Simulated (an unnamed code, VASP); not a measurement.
# Cs in VASP and in the unnamed code

The input INCAR:

```
  PREC = Accurate
  ENCUT = 600
  EDIFF = 1E-6
  ISMEAR = -1
  SIGMA = 0.1
  LREAL = False
  LASPH = True
  NELM = 100
  ALGO = Normal
  ISIF = 3
  LWAVE = False
  LCHARG = False
  GGA = RP
  IBRION = 2
  NSW = 80
  EDIFFG = -0.01
```

File KPOINTS:

```
regular mesh
0
Gamma
  8 8 8
```

Contents of POSCAR:

```
Cs
1.0
   -3.0225000000      3.0225000000      3.0225000000
    3.0225000000     -3.0225000000      3.0225000000
    3.0225000000      3.0225000000     -3.0225000000
Cs
1
Direct
    0.0000000000      0.0000000000      0.0000000000
```

Input for the unnamed code:

```yaml
crystal:
  lattice:
    - [-3.0225, 3.0225, 3.0225]
    - [3.0225, -3.0225, 3.0225]
    - [3.0225, 3.0225, -3.0225]
  atoms:
    - { symbol: Cs, position: [0.0, 0.0, 0.0] }
hamiltonian:
  xc: rpbe
  pseudopotentials:
    kind: paw
    paw:
      Cs: "pseudopotentials/Cs.paw"
basis:
  ecutwfc: 420
  fft_grid_basis: typed
kpoints:
  mp_grid: { grid: [8, 8, 8], shift: [0, 0, 0] }
magnetization:
  spin_polarized: false
scf:
  occupations: { method: fermi_dirac, width: 0.1 }
relax:
  max_steps: 60
  f_tol: 0.01
  cell: {}
```

Alike in both runs: task relaxation of cell and atoms; functional RPBE; k mesh 8 × 8 × 8; occupations fermi-dirac, width 0.1 eV; no spin polarisation.

|  | VASP | unnamed code |
| --- | --- | --- |
| version | VASP 6.6.1 | unnamed code |
| potentials or method | VASP PAW PBE potentials, release 64 (Cs_sv), cutoff 600 eV | plane waves (420 eV) with PAW, scalar-relativistic |
| valence electrons in the cell | 9 | 9 |

VASP gave:

* relaxed volume (Å³/atom): 131.00
* relaxed length of the cell vector where the two differ most in proportion (Å): 5.542

Q: What did the unnamed code give for the same quantities?

A: Relaxed volume (Å³/atom): 131.07; relaxed length of the cell vector where the two differ most in proportion (Å): 5.543.

VASP's potentials were made for PBE, not for RPBE.

Neither program's run includes spin-orbit coupling. Noted on VASP's run: the volume moved by over 15 %.
